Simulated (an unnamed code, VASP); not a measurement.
**One calculation of Ca2C, two programs**

```
CELL_PARAMETERS angstrom
4.60750 0.00000 0.00000
-2.30375 3.99022 0.00000
0.00000 0.00000 23.80000
ATOMIC_POSITIONS crystal
Ca 0.33333 0.66667 0.29412
Ca 0.66667 0.33333 0.29412
C 0.00000 0.00000 0.29412
```

Alike in both runs: functional PBE; k mesh 3 × 3 × 1; occupations gaussian, width 0.1 eV; no spin polarisation.

The unnamed code relaxed the structure, and its values are those at the end. VASP's run is a single point on that final structure, the one shown.

|  | VASP | unnamed code |
| --- | --- | --- |
| version | VASP 6.6.1 | unnamed code |
| potentials or method | VASP PAW PBE potentials, release 64 (Ca_sv, C) | scalar-relativistic, plane waves, PAW |
| plane-wave cutoff (eV) | 520 | 420 |
| valence electrons in the cell | 24 | 24 |

```tsv
	VASP	unnamed code	unnamed code less VASP
gap on the k mesh at the Fermi level (eV)	0.88	0.88	+0.005
least direct gap on the mesh (eV)	0.88	0.88	+0.005
```

The functional is the same, so the differences come from potentials, cutoffs and numerics. The unnamed code's warnings: slab cell height set.

The k mesh is coarse, so the values compare programs but aren't converged.

Time and hardware:

|  | unnamed code | VASP |
| --- | --- | --- |
| wall time | 23 s | not given |
| run on | 1 thread | 1 core |
| processor | Arm Neoverse V2 | Intel Xeon 8481C |
| launch command | `dft run input.yaml --threads 1 --pin off --max-ram 2048MiB --backend cpu --events-out ev --progress --plain --runs-dir out` | `mpirun -np 1 vasp_std > vasp.out` |

Each time is that of a single run on a shared host, so it is rough. The unnamed code's time covers its whole relaxation, of 7 steps. The unnamed code was a development build.
